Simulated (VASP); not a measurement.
# ZnO2 (R-3) in VASP: further runs, part 2 of 2

VASP 6.6.1. Earlier steps stand in the parts before.

**5. Single point, PBEsol (9.61 Å³/atom)**

This run uses another cell than the first one, of 9.61 Å³/atom.

Contents of INCAR:

```
ALGO     = Normal         # electronic algorithm
EDIFF    = 1E-6           # SCF threshold, eV
ENCUT    = 600            # plane-wave cutoff, eV
GGA      = PS             # functional
GGA_COMPAT= F            
ISIF     = 2              # what is computed and relaxed
ISMEAR   = 0              # smearing method
LASPH    = T              # aspherical terms in the spheres
LCHARG   = F              # write CHGCAR
LREAL    = F              # projectors in reciprocal space
LWAVE    = F              # write WAVECAR
NBANDS   = 60             # bands
NELM     = 120            # most SCF steps
PREC     = Accurate       # precision mode
SIGMA    = 0.05           # smearing width, eV
```

Contents of KPOINTS:

```
k-points
0
Gamma
  6 6 6
```

Contents of POSCAR:

```
ZnO2
1.0
    4.8708534382      0.1195738692      0.1195738692
    0.1195738692      4.8708534382      0.1195738692
    0.1195738692      0.1195738692      4.8708534382
Zn O
4 8
Direct
    0.0000000000      0.5000000000      0.5000000000
    0.5000000000      0.5000000000      0.0000000000
    0.5000000000      0.0000000000      0.5000000000
    0.0000000000      0.0000000000      0.0000000000
    0.4124604578      0.0875395422      0.9124604578
    0.0875395422      0.9124604578      0.4124604578
    0.9124604578      0.4124604578      0.0875395422
    0.5875395422      0.5875395422      0.5875395422
    0.4124604578      0.4124604578      0.4124604578
    0.0875395422      0.5875395422      0.9124604578
    0.9124604578      0.0875395422      0.5875395422
    0.5875395422      0.9124604578      0.0875395422
```

Launch:

```console
cat potpaw_PBE.64/Zn/POTCAR potpaw_PBE.64/O/POTCAR > POTCAR
mpirun -np 1 vasp_std > vasp.out
```

It took 6.2 min on 1 thread of Oxide Virtual Turin-like, shared host; peak memory 0.35 GiB.

It converged, with:

```yaml
Free_energy: -57.2031 eV
Pressure: 1.2 GPa
Largest_force: 1.185 eV/Å
Band_gap_on_the_k_mesh: 1.27 eV (least direct gap 1.64 eV)
```

Forces in eV/Å, atoms in the order of the input:
```
Zn   0.000  0.000  0.000
Zn   0.000  0.000  0.000
Zn   0.000  0.000  0.000
Zn   0.000  0.000  0.000
O   -0.320  0.624 -0.351
O    0.624 -0.351 -0.320
O   -0.351 -0.320  0.624
O   -0.684 -0.684 -0.684
O    0.684  0.684  0.684
O    0.351  0.320 -0.624
O   -0.624  0.351  0.320
O    0.320 -0.624  0.351
```

Stress tensor (GPa, compression positive):
```
 1.21 -5.28 -5.28
-5.28  1.21 -5.28
-5.28 -5.28  1.21
```

Levels at points of the mesh, in eV from the valence-band top:
```tsv
k point	band 44	band 45	band 46	band 47	band 48	band 49	band 50	band 51	band 52	band 53
(0.00, 0.00, 0.00)	-0.42	-0.42	-0.35	0.00	0.00	1.85	2.79	3.62	3.62	3.77
(0.50, 0.00, 0.00)	-1.61	-1.49	-1.29	-0.38	-0.13	1.52	2.69	3.21	3.65	5.38
(0.50, 0.50, 0.00)	-1.70	-1.70	-1.36	-1.24	-1.24	1.69	3.16	3.18	3.31	5.76
(0.50, 0.50, 0.50)	-2.16	-2.16	-2.16	-1.94	-1.94	2.17	3.72	3.94	3.94	6.26
```

Caveat: the PAW data sets were made with another functional, which shifts forces and pressure a little.

**6. Single point, PBEsol (9.61 Å³/atom)**

This run uses another cell than the first one, of 9.61 Å³/atom.

Contents of INCAR:

```
SYSTEM = ZnO2
PREC     = Accurate       ! precision mode
ENCUT    = 600            ! plane-wave cutoff, eV
EDIFF    = 1E-6           ! SCF threshold, eV
ISMEAR   = 0              ! smearing method
SIGMA    = 0.05           ! smearing width, eV
LREAL    = .False.        ! projectors in reciprocal space
LASPH    = .True.         ! aspherical terms in the spheres
NELM     = 120            ! most SCF steps
ALGO     = Normal         ! electronic algorithm
ISIF     = 2              ! what is computed and relaxed
LWAVE    = .False.        ! write WAVECAR
LCHARG   = .False.        ! write CHGCAR
GGA      = PS             ! functional
NBANDS   = 60             ! bands
GGA_COMPAT= .False.
```

Contents of KPOINTS:

```
regular mesh
0
Gamma
  6 6 6
  0 0 0
```

Changes to POSCAR since step 5:

```diff
@@ -2,5 +2,5 @@
 1.0
-    4.8708534382      0.1195738692      0.1195738692
-    0.1195738692      4.8708534382      0.1195738692
-    0.1195738692      0.1195738692      4.8708534382
+    4.8796184793      0.2422264440      0.2422264440
+    0.2422264440      4.8796184793      0.2422264440
+    0.2422264440      0.2422264440      4.8796184793
 Zn O
```

Potentials or basis: VASP PAW PBE potentials, release 64 (Zn, O).

Launch:

```console
cat potpaw_PBE.64/Zn/POTCAR potpaw_PBE.64/O/POTCAR > POTCAR
mpirun -np 1 vasp_std > vasp.out
```

OUTCAR:

```text
SYSTEM = ZnO2
   PREC = Accurate
   ENCUT = 600
   EDIFF = 1E-6
   ISMEAR = 0
   LREAL = .False.
   LASPH = .True.
   NELM = 120
   ISIF = 2
   GGA = PS

 ion  position               nearest neighbor table
   1  0.000  0.500  0.500-   8 2.03   9 2.03   6 2.10  11 2.10  10 2.20   7 2.20
   2  0.500  0.500  0.000-   8 2.03   9 2.03   7 2.10  10 2.10   5 2.20  12 2.20
   3  0.500  0.000  0.500-   8 2.03   9 2.03   5 2.10  12 2.10  11 2.20   6 2.20
   4  0.000  0.000  0.000-   6 2.10  11 2.10   7 2.10  10 2.10   5 2.10  12 2.10
   5  0.412  0.088  0.912-  12 1.43   3 2.10   4 2.10   2 2.20
   6  0.088  0.912  0.412-  11 1.43   4 2.10   1 2.10   3 2.20
   7  0.912  0.412  0.088-  10 1.43   4 2.10   2 2.10   1 2.20
   8  0.588  0.588  0.588-   9 1.63   2 2.03   3 2.03   1 2.03
   9  0.412  0.412  0.412-   8 1.63   2 2.03   3 2.03   1 2.03
  10  0.088  0.588  0.912-   7 1.43   4 2.10   2 2.10   1 2.20
  11  0.912  0.088  0.588-   6 1.43   4 2.10   1 2.10   3 2.20
  12  0.588  0.912  0.088-   5 1.43   3 2.10   4 2.10   2 2.20

  LATTYP: Found a trigonal (rhomboedric) cell.
 ALAT       =     4.8916279298
 COS(alpha) =     0.1012460926

  Lattice vectors:

 A1 = (   4.8796184793,   0.2422264440,   0.2422264440)
 A2 = (   0.2422264440,   4.8796184793,   0.2422264440)
 A3 = (   0.2422264440,   0.2422264440,   4.8796184793)

Analysis of symmetry for initial positions (statically):
=====================================================================
 Subroutine PRICEL returns:
 Original cell was already a primitive cell.

 Routine SETGRP: Setting up the symmetry group for a
 trigonal (rhombohedral) supercell.

 Subroutine GETGRP returns: Found  6 space group operations
 (whereof  6 operations were pure point group operations)
 out of a pool of 12 trial point group operations.

The static configuration has the point symmetry S_6 .

Analysis of symmetry for dynamics (positions and initial velocities):
=====================================================================
 Subroutine PRICEL returns:
 Original cell was already a primitive cell.

 Routine SETGRP: Setting up the symmetry group for a
 trigonal (rhombohedral) supercell.

 Subroutine GETGRP returns: Found  6 space group operations
 (whereof  6 operations were pure point group operations)
 out of a pool of 12 trial point group operations.

The dynamic configuration has the point symmetry S_6 .

 Subroutine INISYM returns: Found  6 space group operations
 (whereof  6 operations are pure point group operations),
 and found     1 'primitive' translations

----------------------------------------------------------------------------------------

                                     Primitive cell

  volume of cell :     115.3565

  direct lattice vectors                    reciprocal lattice vectors
     4.879618479  0.242226444  0.242226444     0.205900815 -0.009737628 -0.009737628
     0.242226444  4.879618479  0.242226444    -0.009737628  0.205900815 -0.009737628
     0.242226444  0.242226444  4.879618479    -0.009737628 -0.009737628  0.205900815

  length of vectors
     4.891627930  4.891627930  4.891627930     0.206360821  0.206360821  0.206360821
[... 83 lines left out ...]
   k-points           NKPTS =     40   k-points in BZ     NKDIM =     40   number of bands    NBANDS=     60
   number of dos      NEDOS =    301   number of ions     NIONS =     12
   total plane-waves  NPLWV =  64000
   dimension x,y,z NGX =    40 NGY =   40 NGZ =   40
   dimension x,y,z NGXF=    80 NGYF=   80 NGZF=   80
   ions per type =               4   8
   NGX,Y,Z   is equivalent  to a cutoff of  13.59, 13.59, 13.59 a.u.
   NGXF,Y,Z  is equivalent  to a cutoff of  27.19, 27.19, 27.19 a.u.
 SYSTEM =  ZnO2
   PREC   = accura    normal or accurate (medium, high low for compatibility)
   ISTART =      0    job   : 0-new  1-cont  2-samecut
   ICHARG =      2    charge: 1-file 2-atom 10-const
   ISPIN  =      1    spin polarized calculation?
   LNONCOLLINEAR =      F non collinear calculations
   LSORBIT =      F    spin-orbit coupling
   LASPH  =      T    aspherical Exc in radial PAW
   ENCUT  =  600.0 eV  44.10 Ry    6.64 a.u.   9.77  9.77  9.77*2*pi/ulx,y,z
   NELM   =    120;   NELMIN=  2; NELMDL= -5     # of ELM steps
   EDIFF  = 0.1E-05   stopping-criterion for ELM
   LREAL  =      F    real-space projection
   EDIFFG = 0.1E-04   stopping-criterion for IOM
   NSW    =      0    number of steps for IOM
   IBRION =     -1    ionic relax: 0-MD 1-quasi-New 2-CG
   NFREE  =      0    steps in history (QN), initial steepest desc. (CG)
   ISIF   =      2    stress and relaxation
   ISYM   =      2    0-nonsym 1-usesym 2-fastsym
   POTIM  = 0.5000    time-step for ionic-motion
   TEBEG  =    0.0;   TEEND  =   0.0 temperature during run
   PSTRESS=    0.0 pullay stress
   NELECT =      96.0000    total number of electrons
   NUPDOWN=      -1.0000    fix difference up-down
   EMIN   =  10.00;   EMAX   =-10.00  energy-range for DOS
   EFERMI =   0.00;   METHOD = LEGACY
   ISMEAR =     0;   SIGMA  =   0.05  broadening in eV -4-tet -1-fermi 0-gaus
   EFERMI_NEDOS =   21; number of points for ismear=-14 and -15
   IALGO  =     38    algorithm
   IMIX   =      4    mixing-type and parameters
     AMIX     =   0.40;   BMIX     =  1.00
     AMIX_MAG =   1.60;   BMIX_MAG =  1.00
  volume/ion in A,a.u.               =       9.61        64.87
  Fermi-wavevector in a.u.,A,eV,Ry     =   1.539872  2.909935 32.262198  2.371205
  Thomas-Fermi vector in A             =   2.646038
   LORBIT       =      0    0 simple, 1 ext, 2 COOP (PROOUT), +10 PAW based schemes
   GGA     = PS    functional components
   LHFCALC =     F    Hartree Fock is set to
   AEXX    =    0.0000 exact exchange contribution
   IVDW    =     0    specifies the selected vdW correction
   LEPSILON=     F    determine dielectric tensor
   LRPA    =     F    only Hartree local field effects (RPA)
 non-spin polarized calculation
 Gauss-broadening in eV      SIGMA  =   0.05
  energy-cutoff  :      600.00
  volume of cell :      115.36
 maximum number of plane-waves:      3869
   NGX = 19   NGY = 19   NGZ = 19

 number of electron      95.9999924 magnetization

 Free energy of the ion-electron system (eV)
  ---------------------------------------------------
  ext. energy  EPLUGINS =         0.00000000
  ---------------------------------------------------
  free energy    TOTEN  =       -56.39348789 eV

  energy without entropy =      -56.39334527  energy(sigma->0) =      -56.39341658

 E-fermi :   3.4284     XC(G=0): -11.9574

 val. band max:        3.3613555071   @ k =   0.0000   0.0000   0.0000
 cond. band min:       3.4894103715   @ k =   0.1667   0.1667   0.1667
 fundamental gap:      0.1280548644
 Fermi energy:         3.4284380534

 k-point     1 :       0.0000    0.0000    0.0000
  band No.  band energies     occupation
      1     -19.7327      2.00000
      2     -19.1079      2.00000
      3     -19.1079      2.00000
      4     -18.0437      2.00000
      5     -14.0505      2.00000
      6     -12.4208      2.00000
[... 1501 lines left out ...]
     59      11.7736      0.00000
     60      12.6426      0.00000

 [... further k-points ...]

------------------------ aborting loop because EDIFF is reached ----------------------------------------

  FORCE on cell =-STRESS in cart. coord.  units (eV):
  Direction    XX          YY          ZZ          XY          YZ          ZX
  --------------------------------------------------------------------------------------
  -------------------------------------------------------------------------------------
  Total        1.3675577      1.3675577      1.3675577     -7.2004636     -7.2004636     -7.2004636
  in kB       18.9938971     18.9938971     18.9938971   -100.0066475   -100.0066475   -100.0066475
  external PRESSURE =      18.9938971 kB  Pullay stress =       0.0000000 kB

 VOLUME and BASIS-vectors are now :
 -----------------------------------------------------------------------------
  energy-cutoff  :      600.00
  volume of cell :      115.36
      direct lattice vectors                 reciprocal lattice vectors
     4.879618479  0.242226444  0.242226444     0.205900815 -0.009737628 -0.009737628
     0.242226444  4.879618479  0.242226444    -0.009737628  0.205900815 -0.009737628
     0.242226444  0.242226444  4.879618479    -0.009737628 -0.009737628  0.205900815

 POSITION                                       TOTAL-FORCE (eV/Angst)
 -----------------------------------------------------------------------------------
      0.24223      2.56092      2.56092        -0.000000      0.000000      0.000000
      2.56092      2.56092      0.24223        -0.000000      0.000000      0.000000
      2.56092      0.24223      2.56092        -0.000000      0.000000      0.000000
      0.00000      0.00000      0.00000        -0.000000      0.000000      0.000000
      2.25488      0.74809      4.57357        -0.617342      1.041137     -0.691045
      0.74809      4.57357      2.25488         1.041137     -0.691045     -0.617342
      4.57357      2.25488      0.74809        -0.691045     -0.617342      1.041137
      3.15160      3.15160      3.15160        -1.017970     -1.017970     -1.017970
      2.21247      2.21247      2.21247         1.017970      1.017970      1.017970
      0.79050      3.10920      4.61598         0.691045      0.617342     -1.041137
      4.61598      0.79050      3.10920        -1.041137      0.691045      0.617342
      3.10920      4.61598      0.79050         0.617342     -1.041137      0.691045
 -----------------------------------------------------------------------------------
    total drift:                                0.000000      0.000000     -0.000000

  FREE ENERGIE OF THE ION-ELECTRON SYSTEM (eV)
  ---------------------------------------------------
  free  energy   TOTEN  =       -56.3934878941 eV

  energy  without entropy=      -56.3933452673  energy(sigma->0) =      -56.39341658
```

Run time: 9.5 min. Hardware: 1 thread of Oxide Virtual Turin-like, shared host; peak memory 0.35 GiB.

What came out:

* Free energy: -56.3935 eV
* Pressure: 1.9 GPa
* Largest force: 1.763 eV/Å
* Band gap on the k mesh: 0.13 eV (least direct gap 0.44 eV)

Forces in eV/Å, atoms in the order of the input:
```
Zn   0.000  0.000  0.000
Zn   0.000  0.000  0.000
Zn   0.000  0.000  0.000
Zn   0.000  0.000  0.000
O   -0.617  1.041 -0.691
O    1.041 -0.691 -0.617
O   -0.691 -0.617  1.041
O   -1.018 -1.018 -1.018
O    1.018  1.018  1.018
O    0.691  0.617 -1.041
O   -1.041  0.691  0.617
O    0.617 -1.041  0.691
```

Stress tensor (GPa, compression positive):
```
  1.90 -10.00 -10.00
-10.00   1.90 -10.00
-10.00 -10.00   1.90
```

Caveat: the PAW data sets were made with another functional, which shifts forces and pressure a little. A k mesh can miss the band edges.

**7. The runs side by side**

```tsv
cell	gap on the mesh (eV)	pressure (GPa)	largest force (eV/Å)
a = 4.982 Å, angles 82.7°, 12 atoms	none	-4.8	1.03
a = 5.008 Å, angles 82.7°, 12 atoms	none	-6.9	0.96
a = 5.033 Å, angles 82.7°, 12 atoms	none	-8.8	0.92
a = 4.874 Å, angles 87.2°, 12 atoms	1.27	1.2	1.18
a = 4.892 Å, angles 84.2°, 12 atoms	0.13	1.9	1.76
```

Alike in all rows: task single point; level PBEsol; potentials or basis VASP PAW PBE potentials, release 64 (Zn, O); no spin polarisation; k mesh 6 × 6 × 6; cutoff (eV) 600; smearing gaussian 0.05 eV.

Caveats: the PAW data sets were made with another functional, which shifts forces and pressure a little; the cell stands under tension (at least some runs); semilocal functionals underestimate gaps, and a narrow one can read as zero (at least some runs).

Total energies depend on the potentials used, so only differences within one code and one set of settings carry meaning.
